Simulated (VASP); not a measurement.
Wanted: the native input for a VASP 6.6.1 run.

```yaml
Task: single point
Functional: PBE
Potentials_or_basis: VASP PAW PBE potentials, release 64 (Nb_sv, N)
Cutoff: 600 eV
k_mesh: 7 × 7 × 7
Occupations: fermi-dirac, width 0.02 eV
Spin: collinear spin
Starting_moments: "[0.1, 0.0] μB"
Dipole_correction: no
Further_INCAR_settings: ALGO = Normal; EDIFF = 1e-06; NBANDS = 20
```

The structure of NbN lies in POSCAR:

```
NbN
1.0
    0.0000000000      2.1910000000      2.1910000000
    2.1910000000      0.0000000000      2.1910000000
    2.1910000000      2.1910000000      0.0000000000
Nb N
1 1
Direct
    0.5000000000      0.5000000000      0.5000000000
    0.0000000000      0.0000000000      0.0000000000
```

One way to write it, as run:

INCAR

```
SYSTEM = NbN
PREC     = Accurate       ! precision mode
ENCUT    = 600            ! plane-wave cutoff, eV
EDIFF    = 1E-6           ! SCF threshold, eV
ISMEAR   = -1             ! smearing method
SIGMA    = 0.02           ! smearing width, eV
LREAL    = .False.        ! projectors in reciprocal space
LASPH    = .True.         ! aspherical terms in the spheres
NELM     = 200            ! most SCF steps
ALGO     = Normal         ! electronic algorithm
ISIF     = 2              ! what is computed and relaxed
LWAVE    = .False.        ! write WAVECAR
LCHARG   = .True.         ! write CHGCAR
ISPIN    = 2              ! spin polarisation
MAGMOM   = 0.1 0          ! initial moments
LORBIT   = 11             ! projections on sites
LMAXMIX  = 4              ! l up to which the mixer works
GGA      = PE             ! functional
LELF     = .True.         ! ELF
LVHAR    = .True.       
NBANDS   = 20             ! bands
GGA_COMPAT= .False.
```

KPOINTS

```
regular mesh
0
Gamma
  7 7 7
  0 0 0
```

Potentials or basis: VASP PAW PBE potentials, release 64 (Nb_sv, N).

Command:

```sh
$ cat potpaw_PBE.64/Nb_sv/POTCAR potpaw_PBE.64/N/POTCAR > POTCAR
$ mpirun -np 1 vasp_std > vasp.out
```

It gave:

```json
{
  "Pressure": "7.9 GPa",
  "Band gap on the k mesh": "zero (filled and empty bands overlap)",
  "Net moment": "0.00 μB per cell",
  "Valence electrons inside the program's atomic spheres": "Nb 10.66; N 3.75"
}
```

Caveat: the cell stands under pressure.

It took 24 s on 1 thread of Intel(R) Xeon(R) Platinum 8488C (Sapphire Rapids) (shared host), peak memory 0.18 GiB.
